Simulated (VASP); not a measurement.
CaO, 2 atoms in the cell. The structure is cubic, space group Fm-3m (No. 225). Conventional cell: a = 4.767 Å, b = 4.767 Å, c = 4.767 Å, α = 90.00°, β = 90.00°, γ = 90.00°. Ca (site symmetry m-3m) has 6 O at 2.38 Å within 3.1 Å. Within 3.1 Å of O (site symmetry m-3m) lie 6 Ca at 2.38 Å. 

- Program: VASP 6.6.1
- Task: single point
- Functional: PBEsol
- Potentials or basis: VASP PAW PBE potentials, release 64 (Ca_sv, O)
- Cutoff: 600 eV
- k mesh: 8 × 8 × 8
- Occupations: gaussian, width 0.02 eV
- Spin: no spin polarisation
- Dipole correction: no
- Further INCAR settings: ALGO = Normal; EDIFF = 1e-06; NBANDS = 15

Potentials or basis: VASP PAW PBE potentials, release 64 (Ca_sv, O).

Run with:

```console
$ cat potpaw_PBE.64/Ca_sv/POTCAR potpaw_PBE.64/O/POTCAR > POTCAR
$ mpirun -np 1 vasp_std > vasp.out
```

Hardware: 1 thread of AMD EPYC 7R43 64-Core Processor (Zen 3), on a shared host.

Question: How long does it take, and how much memory?

Answer: Run time: 14 s on 1 thread of AMD EPYC 7R43 64-Core Processor (Zen 3) (shared host), peak memory 0.13 GiB. Counts: scf iterations 12, k points 29.
